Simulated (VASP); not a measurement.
# ZnO (P6_3mc) in VASP: single point with PBE

Aim: the single point of ZnO with PBE.

Everything below comes from runs of VASP 6.6.1. Logs are shortened: lines on timing, memory, paths and dates and some standing lists are left out, and cuts for length are marked.

## Step 1: The cell of the first run

The structure is hexagonal, space group P6_3mc (No. 186). Conventional cell: a = 3.249 Å, b = 3.249 Å, c = 5.206 Å, α = 90.00°, β = 90.00°, γ = 120.00°. Zn (site symmetry 3m) has 4 O at 1.97 to 1.98 Å within 2.6 Å. Within 2.6 Å of O (site symmetry 3m) lie 4 Zn at 1.97 to 1.98 Å.

## Step 2: Single point, PBE

INCAR reads:

```
SYSTEM = ZnO
PREC = Accurate
ENCUT = 600
EDIFF = 1E-6
ISMEAR = -1
SIGMA = 0.1
LREAL = .FALSE.
LASPH = .TRUE.
NELM = 120
ALGO = Normal
ISIF = 2
LWAVE = .FALSE.
LCHARG = .FALSE.
GGA = PE
NBANDS = 26
GGA_COMPAT = .FALSE.
```

KPOINTS reads:

```
regular mesh
0
G
  9 9 5
  0 0 0
```

POSCAR reads:

```
ZnO
1.0
    3.2493080000      0.0000000000      0.0000000000
   -1.6246540000      2.8139832700      0.0000000000
    0.0000000000      0.0000000000      5.2057090000
Zn O
2 2
Direct
    0.3333333333      0.6666666667      0.5000000000
    0.6666666667      0.3333333333      0.0000000000
    0.6666666667      0.3333333333      0.3790100000
    0.3333333333      0.6666666667      0.8790100000
```

Potentials or basis: VASP PAW PBE potentials, release 64 (Zn, O).

Command:

```bash
$ cat potpaw_PBE.64/Zn/POTCAR potpaw_PBE.64/O/POTCAR > POTCAR
$ mpirun -np 1 vasp_std > vasp.out
```

OUTCAR:

```text
SYSTEM = ZnO
   PREC = Accurate
   ENCUT = 600
   EDIFF = 1E-6
   ISMEAR = -1
   LREAL = .FALSE.
   LASPH = .TRUE.
   NELM = 120
   ISIF = 2
   GGA = PE

 ion  position               nearest neighbor table
   1  0.333  0.667  0.500-   4 1.97   3 1.98   3 1.98   3 1.98
   2  0.667  0.333  0.000-   3 1.97   4 1.98   4 1.98   4 1.98
   3  0.667  0.333  0.379-   2 1.97   1 1.98   1 1.98   1 1.98
   4  0.333  0.667  0.879-   1 1.97   2 1.98   2 1.98   2 1.98

  LATTYP: Found a hexagonal cell.
 ALAT       =     3.2493080000
 C/A-ratio  =     1.6020977390

  Lattice vectors:

 A1 = (   3.2493080000,   0.0000000000,   0.0000000000)
 A2 = (  -1.6246540000,   2.8139832700,   0.0000000000)
 A3 = (   0.0000000000,   0.0000000000,   5.2057090000)

Analysis of symmetry for initial positions (statically):
=====================================================================
 Subroutine PRICEL returns:
 Original cell was already a primitive cell.

 Routine SETGRP: Setting up the symmetry group for a
 hexagonal supercell.

 Subroutine GETGRP returns: Found 12 space group operations
 (whereof  6 operations were pure point group operations)
 out of a pool of 24 trial point group operations.

The static configuration has the point symmetry C_3v.
 The point group associated with its full space group is C_6v.

Analysis of symmetry for dynamics (positions and initial velocities):
=====================================================================
 Subroutine PRICEL returns:
 Original cell was already a primitive cell.

 Routine SETGRP: Setting up the symmetry group for a
 hexagonal supercell.

 Subroutine GETGRP returns: Found 12 space group operations
 (whereof  6 operations were pure point group operations)
 out of a pool of 24 trial point group operations.

The dynamic configuration has the point symmetry C_3v.
 The point group associated with its full space group is C_6v.

 Subroutine INISYM returns: Found 12 space group operations
 (whereof  6 operations are pure point group operations),
 and found     1 'primitive' translations

----------------------------------------------------------------------------------------

                                     Primitive cell

  volume of cell :      47.5984

  direct lattice vectors                    reciprocal lattice vectors
     3.249308000  0.000000000  0.000000000     0.307757836  0.177684070  0.000000000
    -1.624654000  2.813983270  0.000000000     0.000000000  0.355368140  0.000000000
     0.000000000  0.000000000  5.205709000     0.000000000  0.000000000  0.192096792

  length of vectors
     3.249308000  3.249307998  5.205709000     0.355368140  0.355368140  0.192096792

  position of ions in fractional coordinates (direct lattice)
     0.333333333  0.666666667  0.500000000
     0.666666667  0.333333333  0.000000000
     0.666666667  0.333333333  0.379010000
     0.333333333  0.666666667  0.879010000

  ion indices of the primitive-cell ions
   primitive index   ion index
                 1           1
                 2           2
                 3           3
                 4           4

----------------------------------------------------------------------------------------

 KPOINTS: regular mesh

Automatic generation of k-mesh.
 Grid dimensions read from file:
 generate k-points for:    9    9    5

 Generating k-lattice:

  Cartesian coordinates                     Fractional coordinates (reciprocal lattice)
     0.034195315  0.019742674  0.000000000     0.111111111  0.000000000  0.000000000
     0.000000000  0.039485349  0.000000000     0.000000000  0.111111111  0.000000000
     0.000000000  0.000000000  0.038419358     0.000000000  0.000000000  0.200000000

  Length of vectors
     0.039485349  0.039485349  0.038419358

  Shift w.r.t. Gamma in fractional coordinates (k-lattice)
     0.000000000  0.000000000  0.000000000

 Subroutine IBZKPT returns following result:
 ===========================================

 Found     36 irreducible k-points:

 Following reciprocal coordinates:
            Coordinates               Weight
  0.000000  0.000000  0.000000      1.000000
  0.111111  0.000000  0.000000      6.000000
  0.222222  0.000000  0.000000      6.000000
  0.333333  0.000000  0.000000      6.000000
  0.444444  0.000000  0.000000      6.000000
  0.111111  0.111111  0.000000      6.000000
[... 16 lines left out ...]
  0.333333  0.222222  0.200000     24.000000
  0.333333  0.333333  0.200000      4.000000
 [... further k-points ...]
   k-points           NKPTS =     36   k-points in BZ     NKDIM =     36   number of bands    NBANDS=     26
   number of dos      NEDOS =    301   number of ions     NIONS =      4
   total plane-waves  NPLWV =  32928
   dimension x,y,z NGX =    28 NGY =   28 NGZ =   42
   dimension x,y,z NGXF=    56 NGYF=   56 NGZF=   84
   ions per type =               2   2
   NGX,Y,Z   is equivalent  to a cutoff of  14.33, 14.33, 13.41 a.u.
   NGXF,Y,Z  is equivalent  to a cutoff of  28.65, 28.65, 26.83 a.u.
 SYSTEM =  ZnO
   PREC   = accura    normal or accurate (medium, high low for compatibility)
   ISTART =      0    job   : 0-new  1-cont  2-samecut
   ICHARG =      2    charge: 1-file 2-atom 10-const
   ISPIN  =      1    spin polarized calculation?
   LNONCOLLINEAR =      F non collinear calculations
   LSORBIT =      F    spin-orbit coupling
   LASPH  =      T    aspherical Exc in radial PAW
   ENCUT  =  600.0 eV  44.10 Ry    6.64 a.u.   6.49  6.49 10.40*2*pi/ulx,y,z
   NELM   =    120;   NELMIN=  2; NELMDL= -5     # of ELM steps
   EDIFF  = 0.1E-05   stopping-criterion for ELM
   LREAL  =      F    real-space projection
   EDIFFG = 0.1E-04   stopping-criterion for IOM
   NSW    =      0    number of steps for IOM
   IBRION =     -1    ionic relax: 0-MD 1-quasi-New 2-CG
   NFREE  =      0    steps in history (QN), initial steepest desc. (CG)
   ISIF   =      2    stress and relaxation
   ISYM   =      2    0-nonsym 1-usesym 2-fastsym
   POTIM  = 0.5000    time-step for ionic-motion
   TEBEG  =    0.0;   TEEND  =   0.0 temperature during run
   PSTRESS=    0.0 pullay stress
   NELECT =      36.0000    total number of electrons
   NUPDOWN=      -1.0000    fix difference up-down
   EMIN   =  10.00;   EMAX   =-10.00  energy-range for DOS
   EFERMI =   0.00;   METHOD = LEGACY
   ISMEAR =    -1;   SIGMA  =   0.10  broadening in eV -4-tet -1-fermi 0-gaus
   EFERMI_NEDOS =   21; number of points for ismear=-14 and -15
   IALGO  =     38    algorithm
   IMIX   =      4    mixing-type and parameters
     AMIX     =   0.40;   BMIX     =  1.00
     AMIX_MAG =   1.60;   BMIX_MAG =  1.00
  volume/ion in A,a.u.               =      11.90        80.30
  Fermi-wavevector in a.u.,A,eV,Ry     =   1.491574  2.818667 30.270160  2.224794
  Thomas-Fermi vector in A             =   2.604212
   LORBIT       =      0    0 simple, 1 ext, 2 COOP (PROOUT), +10 PAW based schemes
   GGA     = PE    functional components
   LHFCALC =     F    Hartree Fock is set to
   AEXX    =    0.0000 exact exchange contribution
   IVDW    =     0    specifies the selected vdW correction
   LEPSILON=     F    determine dielectric tensor
   LRPA    =     F    only Hartree local field effects (RPA)
 non-spin polarized calculation
  energy-cutoff  :      600.00
  volume of cell :       47.60
 maximum number of plane-waves:      1605
 NGX is ok and might be reduce to    28

 number of electron      36.0000008 magnetization

 Free energy of the ion-electron system (eV)
  ---------------------------------------------------
  ext. energy  EPLUGINS =         0.00000000
  ---------------------------------------------------
  free energy    TOTEN  =       -17.82622718 eV

  energy without entropy =      -17.82583757  energy(sigma->0) =      -17.82603237

 E-fermi :   1.7285     XC(G=0): -10.9113

 val. band max:        1.1987130219   @ k =   0.0000   0.0000   0.0000
 cond. band min:       1.9897712488   @ k =   0.0000   0.0000   0.0000
 fundamental gap:      0.7910582269
 Fermi energy:         1.7285391609

 k-point     1 :       0.0000    0.0000    0.0000
  band No.  band energies     occupation
      1     -16.8894      2.00000
      2     -16.1582      2.00000
      3      -4.4887      2.00000
      4      -4.4887      2.00000
      5      -4.4494      2.00000
      6      -4.4273      2.00000
[... 18 lines left out ...]
     25      15.3272      0.00000
     26      15.3272      0.00000

 k-point     2 :       0.1111    0.0000    0.0000
  band No.  band energies     occupation
      1     -16.8223      2.00000
      2     -16.1292      2.00000
      3      -4.5671      2.00000
      4      -4.4503      2.00000
      5      -4.4082      2.00000
      6      -4.3457      2.00000
[... 18 lines left out ...]
     25      15.4698      0.00000
     26      15.4729      0.00000

 k-point     3 :       0.2222    0.0000    0.0000
  band No.  band energies     occupation
      1     -16.6433      2.00000
      2     -16.0600      2.00000
      3      -4.7156      2.00000
      4      -4.3926      2.00000
      5      -4.3607      2.00000
      6      -4.2593      2.00000
[... 18 lines left out ...]
     25      14.7199      0.00000
     26      15.4429      0.00000

 k-point     4 :       0.3333    0.0000    0.0000
  band No.  band energies     occupation
      1     -16.4157      2.00000
      2     -15.9965      2.00000
      3      -4.7966      2.00000
      4      -4.4400      2.00000
      5      -4.2796      2.00000
      6      -4.0881      2.00000
[... 18 lines left out ...]
     25      14.5915      0.00000
     26      15.2702      0.00000
[... 496 lines left out ...]
      1     -16.2718      2.00000
      2     -16.0072      2.00000
      3      -4.6526      2.00000
      4      -4.5691      2.00000
      5      -4.1986      2.00000
      6      -4.1675      2.00000
[... 18 lines left out ...]
     25      13.2617      0.00000
     26      16.4976      0.00000

 k-point    23 :       0.3333    0.2222    0.2000
  band No.  band energies     occupation
      1     -16.1291      2.00000
      2     -15.9988      2.00000
      3      -4.5842      2.00000
      4      -4.4120      2.00000
      5      -4.2407      2.00000
      6      -4.0312      2.00000
[... 18 lines left out ...]
     25      14.0665      0.00000
     26      15.5457      0.00000

 k-point    24 :       0.3333    0.3333    0.2000
  band No.  band energies     occupation
      1     -16.0382      2.00000
      2     -16.0382      2.00000
      3      -4.4959      2.00000
      4      -4.2884      2.00000
      5      -4.2884      2.00000
      6      -3.9227      2.00000
[... 18 lines left out ...]
     25      14.7506      0.00000
     26      15.7858      0.00000

 [... further k-points ...]

------------------------ aborting loop because EDIFF is reached ----------------------------------------

  FORCE on cell =-STRESS in cart. coord.  units (eV):
  Direction    XX          YY          ZZ          XY          YZ          ZX
  --------------------------------------------------------------------------------------
  -------------------------------------------------------------------------------------
  Total        1.5562221      1.5562220      2.0789532     -0.0000000      0.0000000      0.0000000
  in kB       52.3829399     52.3829398     69.9782416     -0.0000000      0.0000000      0.0000000
  external PRESSURE =      58.2480404 kB  Pullay stress =       0.0000000 kB

 VOLUME and BASIS-vectors are now :
 -----------------------------------------------------------------------------
  energy-cutoff  :      600.00
  volume of cell :       47.60
      direct lattice vectors                 reciprocal lattice vectors
     3.249308000  0.000000000  0.000000000     0.307757836  0.177684070  0.000000000
    -1.624654000  2.813983270  0.000000000     0.000000000  0.355368140  0.000000000
     0.000000000  0.000000000  5.205709000     0.000000000  0.000000000  0.192096792

 POSITION                                       TOTAL-FORCE (eV/Angst)
 -----------------------------------------------------------------------------------
     -0.00000      1.87599      2.60285        -0.000000     -0.000000     -0.074087
      1.62465      0.93799      0.00000         0.000000      0.000000     -0.074087
      1.62465      0.93799      1.97302        -0.000000      0.000000      0.074087
     -0.00000      1.87599      4.57587         0.000000     -0.000000      0.074087
 -----------------------------------------------------------------------------------
    total drift:                                0.000000      0.000000     -0.001349

  FREE ENERGIE OF THE ION-ELECTRON SYSTEM (eV)
  ---------------------------------------------------
  free  energy   TOTEN  =       -17.8262271758 eV

  energy  without entropy=      -17.8258375702  energy(sigma->0) =      -17.82603237
```

It took 78 s on 1 thread of Intel Xeon 8481C, shared host; peak memory 0.2 GiB.

Results:

- Free energy: -17.8262 eV
- Pressure: 5.8 GPa
- Largest force: 0.074 eV/Å
- Band gap on the k mesh: 0.79 eV

Forces in eV/Å, atoms in the order of the input:
```
Zn   0.000  0.000 -0.074
Zn   0.000  0.000 -0.074
O    0.000  0.000  0.074
O    0.000  0.000  0.074
```

Stress tensor (GPa, compression positive):
```
5.24 0.00 0.00
0.00 5.24 0.00
0.00 0.00 7.00
```

Levels at points of the mesh, in eV from the valence-band top:
```csv
k point,band 14,band 15,band 16,band 17,band 18,band 19,band 20,band 21,band 22,band 23
"(0.00, 0.00, 0.00)",-0.81,-0.81,-0.07,0.00,0.00,0.79,5.21,8.26,12.85,12.85
```

Caveat: the cell stands under pressure; semilocal functionals underestimate gaps, and a narrow one can read as zero.
